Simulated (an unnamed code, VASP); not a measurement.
# SiSO in VASP and in the unnamed code

```
Si O S
1.0
     2.99029    0.00000    0.00000
    -1.49515    2.58967    0.00000
     0.00000    0.00000   28.40598
Si O S
1 1 1
Direct
  0.00000 0.00000 0.32273
  0.33333 0.66667 0.35292
  0.66667 0.33333 0.27485
```

Alike in both runs: task single point; functional r2SCAN; k mesh 12 × 12 × 1; no spin polarisation.

|  | VASP | unnamed code |
| --- | --- | --- |
| version | VASP 6.6.1 | unnamed code |
| potentials or method | VASP PAW PBE potentials, release 64 (Si, O, S) | plane waves, PAW |
| plane-wave cutoff (eV) | 520 | 500 |
| occupations | gaussian, width 0.01 eV | fixed |
| valence electrons in the cell | 16 | 16 |

```csv
,VASP,unnamed code,unnamed code less VASP
gap on the k mesh at the Fermi level (eV),1.83,1.85,+0.020
rms of the force components (eV/Å),0.020,0.002,-0.0186
```

VASP's potentials were made for PBE, not for r2SCAN. Atom by atom the forces differ by 0.019 eV/Å (rms over components).

Cost of the runs:

|  | VASP | unnamed code |
| --- | --- | --- |
| wall time | not given | 13 s |
| run on | 1 core | 2 threads |
| processor | Intel Xeon Platinum 8488C (Sapphire Rapids) | Arm Neoverse V1 |
| launch command | `mpirun -np 1 vasp_std > vasp.out` | `dft run input.yaml --threads 2 --pin off --max-ram 2764MiB --backend cpu --events-out ev --progress --plain --runs-dir out` |

Each time is that of a single run on a host shared with other jobs, which can slow it. A run may also have computed things that aren't shown. The unnamed code was a development build. These times show the scale of the cost.
